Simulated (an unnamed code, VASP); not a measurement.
AlSi62: VASP beside the unnamed code

```
Si Al
1.0
    10.86000    0.00000    0.00000
     0.00000   10.86000    0.00000
     0.00000    0.00000   10.86000
Si Al
62 1
Cartesian
  5.4176 -0.0050 -0.0313
  6.7697 1.3458 1.3425
  8.2826 2.6780 0.1270
  8.1274 0.0053 2.6946
  9.4641 1.4918 3.9259
  -0.0089 0.0082 -0.0276
  1.2273 1.4887 1.3094
  2.7141 2.7227 -0.0313
  4.0693 4.0793 1.3422
  5.4701 5.4155 0.0101
  6.8664 6.7121 1.3897
  8.1598 8.1093 0.0023
  9.4970 9.5040 1.3400
  2.6324 0.0918 2.6556
  4.0295 1.3901 4.0326
  5.4267 2.7287 2.6991
  6.7832 4.0811 4.0753
  8.2714 5.3154 2.7368
  9.5067 6.7986 4.0727
  5.3882 0.0295 5.4027
  6.7633 1.3514 6.7796
  8.1252 2.7225 5.4186
  9.5019 4.0772 6.7725
  8.1268 -0.0059 8.1183
  9.4978 1.3453 9.4731
  0.0342 5.3135 0.1160
  1.3688 6.8011 1.3481
  2.7233 8.1475 -0.0400
  4.0498 9.5134 1.3374
  1.2129 4.1240 3.9151
  2.7243 5.4589 2.7006
  4.0819 6.8095 4.0716
  5.4452 8.1522 2.7015
  6.7741 9.5155 4.0790
  -0.0477 0.0952 5.3321
  1.3294 1.3907 6.7318
  2.6166 2.7683 5.3192
  4.0489 4.0652 6.7500
  5.4237 5.4555 5.4352
  6.7986 6.7756 6.8145
  8.1200 8.1474 5.4248
  9.4971 9.5135 6.7516
  2.6996 0.0287 8.0890
  4.0750 1.3488 9.4662
  5.4468 2.7418 8.1519
  6.8801 4.0351 9.5834
  8.1677 5.4130 8.1719
  9.5454 6.7094 9.5699
  -0.0012 8.1618 2.7021
  1.3379 9.5540 4.0407
  -0.0001 5.4589 5.4293
  1.3695 6.8127 6.7851
  2.6965 8.1806 5.3977
  4.0656 9.5064 6.7665
  -0.0029 2.7269 8.1315
  1.3730 4.0817 9.4852
  2.7321 5.4547 8.1233
  4.1109 6.7739 9.4982
  5.4321 8.1585 8.1345
  6.8022 9.4822 9.5035
  -0.0013 8.1531 8.1516
  1.3779 9.5178 9.4769
  10.1781 3.4028 2.0204
```

Alike in both runs: functional LDA; k mesh 1 × 1 × 1; occupations gaussian, width 0.02 eV; collinear spin.

The unnamed code relaxed the structure, and its values are those at the end. VASP's run is a single point on that final structure, the one shown.

|  | VASP | unnamed code |
| --- | --- | --- |
| version | VASP 6.6.1 | unnamed code |
| potentials or method | VASP PAW LDA potentials, release 64 (Si, Al) | scalar-relativistic, plane waves, PAW |
| plane-wave cutoff (eV) | 520 | 420 |
| valence electrons in the cell | 251 | 251 |

|  | VASP | unnamed code | unnamed code less VASP |
| --- | --- | --- | --- |
| rms of the force components (eV/Å) | 0.006 | 0.006 | -0.0002 |
| net moment per atom (μB) | 0.02 | 0.02 | 0.000 |

The unnamed code warns that its potentials were made for another functional, while VASP's fit it. LDA's correlation is that of Perdew and Zunger in VASP and of Perdew and Wang (1992) in the unnamed code.

Run times:

- unnamed code: 105 s of wall time on 4 threads of an Arm Neoverse V2, started by `dft run input.yaml --threads 4 --pin off --max-ram 10240MiB --backend cpu --events-out ev --progress --plain --runs-dir out`.

Each run was timed once on a shared host, so it is rough. The unnamed code's time covers its whole relaxation, of 13 steps. The unnamed code was a development build.
